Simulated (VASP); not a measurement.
# HgTe (F-43m) in VASP: single point with PBE

Aim: the single point of HgTe with PBE.

All numbers are computed with VASP 6.6.1; they aren't measurements. Logs are shortened: lines on timing, memory, paths and dates and some standing lists are left out, and cuts for length are marked.

### 1 The cell of the first run

It takes space group F-43m (No. 216, cubic). Conventional cell: a = 6.651 Å, b = 6.651 Å, c = 6.651 Å, α = 90.00°, β = 90.00°, γ = 90.00°. Hg (site symmetry -43m) has 4 Te at 2.88 Å within 3.8 Å. Within 3.8 Å of Te (site symmetry -43m) lie 4 Hg at 2.88 Å.

### 2 Single point, PBE

INCAR

```
PREC = Accurate
ENCUT = 500
EDIFF = 1E-6
ISMEAR = 0
SIGMA = 0.1
LREAL = F
LASPH = T
NELM = 120
ALGO = Normal
ISIF = 2
LWAVE = F
LCHARG = F
GGA = PE
NBANDS = 16
GGA_COMPAT = F
```

KPOINTS

```
regular mesh
0
Gamma
  12 12 12
```

POSCAR

```
HgTe
1.0
    0.0000000000      3.3254363855      3.3254363855
    3.3254363855      0.0000000000      3.3254363855
    3.3254363855      3.3254363855      0.0000000000
Hg Te
1 1
Direct
    0.0000000000      0.0000000000      0.0000000000
    0.2500000000      0.2500000000      0.2500000000
```

Potentials or basis: VASP PAW PBE potentials, release 64 (Hg, Te).

Launch:

```bash
cat potpaw_PBE.64/Hg/POTCAR potpaw_PBE.64/Te/POTCAR > POTCAR
mpirun -np 1 vasp_std > vasp.out
```

OUTCAR:

```text
PREC = Accurate
   ENCUT = 500
   EDIFF = 1E-6
   ISMEAR = 0
   LREAL = F
   LASPH = T
   NELM = 120
   ISIF = 2
   GGA = PE

 ion  position               nearest neighbor table
   1  0.000  0.000  0.000-   2 2.88   2 2.88   2 2.88   2 2.88
   2  0.250  0.250  0.250-   1 2.88   1 2.88   1 2.88   1 2.88

  LATTYP: Found a face centered cubic cell.
 ALAT       =     6.6508727710

  Lattice vectors:

 A1 = (   0.0000000000,   3.3254363855,   3.3254363855)
 A2 = (   3.3254363855,   0.0000000000,   3.3254363855)
 A3 = (   3.3254363855,   3.3254363855,   0.0000000000)

Analysis of symmetry for initial positions (statically):
=====================================================================
 Subroutine PRICEL returns:
 Original cell was already a primitive cell.

 Routine SETGRP: Setting up the symmetry group for a
 face centered cubic supercell.

 Subroutine GETGRP returns: Found 24 space group operations
 (whereof 24 operations were pure point group operations)
 out of a pool of 48 trial point group operations.

The static configuration has the point symmetry T_d .

Analysis of symmetry for dynamics (positions and initial velocities):
=====================================================================
 Subroutine PRICEL returns:
 Original cell was already a primitive cell.

 Routine SETGRP: Setting up the symmetry group for a
 face centered cubic supercell.

 Subroutine GETGRP returns: Found 24 space group operations
 (whereof 24 operations were pure point group operations)
 out of a pool of 48 trial point group operations.

The dynamic configuration has the point symmetry T_d .

 Subroutine INISYM returns: Found 24 space group operations
 (whereof 24 operations are pure point group operations),
 and found     1 'primitive' translations

----------------------------------------------------------------------------------------

                                     Primitive cell

  volume of cell :      73.5489

  direct lattice vectors                    reciprocal lattice vectors
     0.000000000  3.325436386  3.325436386    -0.150356207  0.150356207  0.150356207
     3.325436386  0.000000000  3.325436386     0.150356207 -0.150356207  0.150356207
     3.325436386  3.325436386  0.000000000     0.150356207  0.150356207 -0.150356207

  length of vectors
     4.702877237  4.702877237  4.702877237     0.260424589  0.260424589  0.260424589

  position of ions in fractional coordinates (direct lattice)
     0.000000000  0.000000000  0.000000000
     0.250000000  0.250000000  0.250000000

[... 76 lines left out ...]
   EDIFF  = 0.1E-05   stopping-criterion for ELM
   LREAL  =      F    real-space projection
   EDIFFG = 0.1E-04   stopping-criterion for IOM
   NSW    =      0    number of steps for IOM
   IBRION =     -1    ionic relax: 0-MD 1-quasi-New 2-CG
   NFREE  =      0    steps in history (QN), initial steepest desc. (CG)
   ISIF   =      2    stress and relaxation
   ISYM   =      2    0-nonsym 1-usesym 2-fastsym
   POTIM  = 0.5000    time-step for ionic-motion
   TEBEG  =    0.0;   TEEND  =   0.0 temperature during run
   PSTRESS=    0.0 pullay stress
   NELECT =      18.0000    total number of electrons
   NUPDOWN=      -1.0000    fix difference up-down
   EMIN   =  10.00;   EMAX   =-10.00  energy-range for DOS
   EFERMI =   0.00;   METHOD = LEGACY
   ISMEAR =     0;   SIGMA  =   0.10  broadening in eV -4-tet -1-fermi 0-gaus
   EFERMI_NEDOS =   21; number of points for ismear=-14 and -15
   IALGO  =     38    algorithm
   IMIX   =      4    mixing-type and parameters
     AMIX     =   0.40;   BMIX     =  1.00
     AMIX_MAG =   1.60;   BMIX_MAG =  1.00
  volume/ion in A,a.u.               =      36.77       248.17
  Fermi-wavevector in a.u.,A,eV,Ry     =   1.024017  1.935111 14.267207  1.048610
  Thomas-Fermi vector in A             =   2.157781
   LORBIT       =      0    0 simple, 1 ext, 2 COOP (PROOUT), +10 PAW based schemes
   GGA     = PE    functional components
   LHFCALC =     F    Hartree Fock is set to
   AEXX    =    0.0000 exact exchange contribution
   IVDW    =     0    specifies the selected vdW correction
   LEPSILON=     F    determine dielectric tensor
   LRPA    =     F    only Hartree local field effects (RPA)
 non-spin polarized calculation
 Gauss-broadening in eV      SIGMA  =   0.10
  energy-cutoff  :      500.00
  volume of cell :       73.55
 maximum number of plane-waves:      1893
 NGX is ok and might be reduce to    36

 number of electron      17.9999998 magnetization

 Free energy of the ion-electron system (eV)
  ---------------------------------------------------
  ext. energy  EPLUGINS =         0.00000000
  ---------------------------------------------------
  free energy    TOTEN  =        -3.65190901 eV

  energy without entropy =       -3.65174458  energy(sigma->0) =       -3.65182679

 E-fermi :   2.3053     XC(G=0):  -8.3579

 val. band max:        2.2336939108   @ k =   0.0000   0.0000   0.0000
 cond. band min:       2.5866679026   @ k =   0.0833   0.0000   0.0000
 fundamental gap:      0.3529739919
 Fermi energy:         2.3053308808

 k-point     1 :       0.0000    0.0000    0.0000
  band No.  band energies     occupation
      1      -9.1799      2.00000
      2      -4.6572      2.00000
      3      -4.6572      2.00000
      4      -4.6572      2.00000
      5      -4.2250      2.00000
      6      -4.2250      2.00000
[... 433 lines left out ...]
      3      -4.5181      2.00000
      4      -4.2355      2.00000
      5      -4.2154      2.00000
      6      -3.9483      2.00000
[... 8 lines left out ...]
     15      11.4949      0.00000
     16      11.7465      0.00000

 [... further k-points ...]

------------------------ aborting loop because EDIFF is reached ----------------------------------------

  FORCE on cell =-STRESS in cart. coord.  units (eV):
  Direction    XX          YY          ZZ          XY          YZ          ZX
  --------------------------------------------------------------------------------------
  -------------------------------------------------------------------------------------
  Total        0.0209376      0.0209376      0.0209376      0.0000000      0.0000000      0.0000000
  in kB        0.4561008      0.4561008      0.4561008      0.0000000      0.0000000      0.0000000
  external PRESSURE =       0.4561008 kB  Pullay stress =       0.0000000 kB

 VOLUME and BASIS-vectors are now :
 -----------------------------------------------------------------------------
  energy-cutoff  :      500.00
  volume of cell :       73.55
      direct lattice vectors                 reciprocal lattice vectors
     0.000000000  3.325436386  3.325436386    -0.150356207  0.150356207  0.150356207
     3.325436386  0.000000000  3.325436386     0.150356207 -0.150356207  0.150356207
     3.325436386  3.325436386  0.000000000     0.150356207  0.150356207 -0.150356207

 POSITION                                       TOTAL-FORCE (eV/Angst)
 -----------------------------------------------------------------------------------
      0.00000      0.00000      0.00000        -0.000000     -0.000000     -0.000000
      1.66272      1.66272      1.66272         0.000000      0.000000      0.000000
 -----------------------------------------------------------------------------------
    total drift:                                0.000000      0.000000      0.000000

  FREE ENERGIE OF THE ION-ELECTRON SYSTEM (eV)
  ---------------------------------------------------
  free  energy   TOTEN  =        -3.6519090061 eV

  energy  without entropy=       -3.6517445804  energy(sigma->0) =       -3.65182679
```

OSZICAR:

```text
N       E                     dE             d eps       ncg     rms          rms(c)
DAV:   1     0.101448583027E+03    0.10145E+03   -0.77571E+03  2312   0.933E+02
DAV:   2    -0.252092230947E+00   -0.10170E+03   -0.95259E+02  2656   0.220E+02
DAV:   3    -0.381784880222E+01   -0.35658E+01   -0.35573E+01  2848   0.431E+01
DAV:   4    -0.385254429116E+01   -0.34695E-01   -0.34693E-01  3408   0.379E+00
DAV:   5    -0.385264560752E+01   -0.10132E-03   -0.10132E-03  3088   0.188E-01    0.634E+00
DAV:   6    -0.365805252919E+01    0.19459E+00   -0.38449E-01  2664   0.789E+00    0.517E+00
DAV:   7    -0.365227641381E+01    0.57761E-02   -0.85300E-02  2664   0.193E+00    0.205E+00
DAV:   8    -0.365183822434E+01    0.43819E-03   -0.82542E-03  2688   0.101E+00    0.460E-01
DAV:   9    -0.365186633479E+01   -0.28110E-04   -0.69608E-04  2936   0.288E-01    0.908E-02
DAV:  10    -0.365189588717E+01   -0.29552E-04   -0.85394E-05  2832   0.796E-02    0.451E-02
DAV:  11    -0.365190963855E+01   -0.13751E-04   -0.24278E-05  2832   0.326E-02    0.198E-02
DAV:  12    -0.365190900614E+01    0.63241E-06   -0.28930E-06  2696   0.105E-02
   1 F= -.36519090E+01 E0= -.36518268E+01  d E =-.164426E-03
```

It took 47 s on 1 thread of Intel Xeon 8481C, shared host; peak memory 0.26 GiB.

What came out:

```yaml
Free_energy: -3.6519 eV
Pressure: 0.0 GPa
Band_gap_on_the_k_mesh: zero (filled and empty bands touch)
```

Levels at points of the mesh, in eV from the Fermi level:
```tsv
k point	band 6	band 7	band 8	band 9	band 10	band 11	band 12	band 13
(0.00, 0.00, 0.00)	-6.53	-1.00	-0.07	-0.07	-0.07	4.30	4.30	4.30
(0.50, 0.00, 0.00)	-6.28	-5.02	-0.90	-0.90	0.63	5.04	5.04	6.73
(0.50, 0.50, 0.00)	-6.17	-5.05	-2.00	-2.00	1.84	2.64	7.85	8.44
```

Caveat: semilocal functionals underestimate gaps, and a narrow one can read as zero; spin-orbit coupling is left out, which moves the levels of the heavy elements.

The gap in the log of VASP goes by the Fermi energy; the results here count the filled bands.